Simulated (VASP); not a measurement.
Input of a VASP 6.6.1 run:

Contents of POSCAR:

```
CsI
1.0
    0.0000000000      3.7120840000      3.7120840000
    3.7120840000      0.0000000000      3.7120840000
    3.7120840000      3.7120840000      0.0000000000
Cs I
1 1
Direct
    0.0000000000      0.0000000000      0.0000000000
    0.5000000000      0.5000000000      0.5000000000
```

The input INCAR.step1:

```
PREC = Accurate ; ENCUT = 550
ISMEAR = 0 ; SIGMA = 0.0142
LREAL = F ; LASPH = T
NELM = 120 ; NBANDS = 15
GGA = PE ; ALGO = Normal
EDIFF = 1E-5 ; LWAVE = T
LCHARG = F ; GGA_COMPAT = F
```

The input INCAR.step2:

```
PREC = Accurate ; ENCUT = 550
EDIFF = 1E-6 ; ISMEAR = 0
SIGMA = 0.0142 ; LREAL = F
LASPH = T ; NELM = 120
ALGO = Normal ; ISIF = 2
LWAVE = F ; LCHARG = F
METAGGA = R2SCAN ; LMIXTAU = T
NBANDS = 15 ; ISTART = 1
GGA_COMPAT = F
```

Contents of KPOINTS:

```
Automatic mesh
0
Gamma
  6 6 6
```

Potentials or basis: VASP PAW PBE potentials, release 64 (Cs_sv, I).

Command:

```bash
$ cat potpaw_PBE.64/Cs_sv/POTCAR potpaw_PBE.64/I/POTCAR > POTCAR
$ cp INCAR.step1 INCAR
$ mpirun -np 1 vasp_std > vasp.out
$ cp INCAR.step2 INCAR
$ mpirun -np 1 vasp_std > vasp.out
```

Task: What does it give for the pressure?

Result: 2.0 GPa.

Task: Predict the band gap on the k mesh.

Result: 4.62 eV (least direct gap 4.70 eV).

Caveat: the PAW data sets were made with another functional, which shifts forces and pressure a little; spin-orbit coupling is left out, which moves the levels of the heavy elements. A k mesh can miss the band edges.

Time and hardware: the r2SCAN single point behind this (2 atoms in its input) took 1.9 min of wall time on one MPI rank of AMD EPYC 7R13 (Zen 3). The host was shared, so the time is rough.
